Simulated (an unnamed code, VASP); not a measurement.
## CoPtO2: VASP beside the unnamed code

```
Co Pt O
1.0
     1.38457    0.79938    6.13992
    -1.38457    0.79938    6.13992
     0.00000   -1.59877    6.13992
Co Pt O
1 1 2
Direct
  0.50000 0.50000 0.50000
  0.00000 0.00000 0.00000
  0.88765 0.88765 0.88765
  0.11235 0.11235 0.11235
```

Change from the starting cell: strain -0.030 along x and y, +0.030 along z, atoms carried along.

Alike in both runs: task single point; functional PBE; k mesh 18 × 18 × 18; occupations gaussian, width 0.15 eV; no spin polarisation.

|  | VASP | unnamed code |
| --- | --- | --- |
| version | VASP 6.6.1 | unnamed code |
| potentials or method | VASP PAW PBE potentials, release 64 (Co, Pt, O) | scalar-relativistic, plane waves, PAW |
| plane-wave cutoff (eV) | 520 | 420 |
| valence electrons in the cell | 31 | 47 |

VASP gave:

```
gap on the k mesh at the Fermi level (eV)                     : none
pressure (GPa)                                                : 6.5
traceless stress, the component that is largest in VASP (GPa) : -14.26
rms of the force components (eV/Å)                            : 0.265
```

Task: Estimate the unnamed code's values.

Result: gap on the k mesh at the Fermi level (eV): none; pressure (GPa): 6.3; traceless stress, the component that is largest in VASP (GPa): -14.58; rms of the force components (eV/Å): 0.249.

Atom by atom the forces differ by 0.015 eV/Å (rms over components). A gap of «none» marks a metal or a gap that the smearing closes. VASP's potentials hold 31 valence electrons a cell and the unnamed code's 47, so a difference there can come from the potentials and not from the codes.

Neither program's run includes spin-orbit coupling.

Time and hardware:

|  | VASP | unnamed code |
| --- | --- | --- |
| wall time | not given | 60 s |
| run on | 1 core | 2 threads |
| processor | AMD EPYC 9755 | Intel Xeon at 2.5 GHz (Skylake/Cascade Lake) |
| launch command | `mpirun -np 1 vasp_std > vasp.out` | `dft run input.yaml --threads 2 --pin off --max-ram 5120MiB --backend cpu --events-out ev --progress --plain --runs-dir out` |

Each time is that of a single run on a host shared with other jobs, which can slow it. A run may also have computed things that aren't shown. The unnamed code was a development build. These times show the scale of the cost.
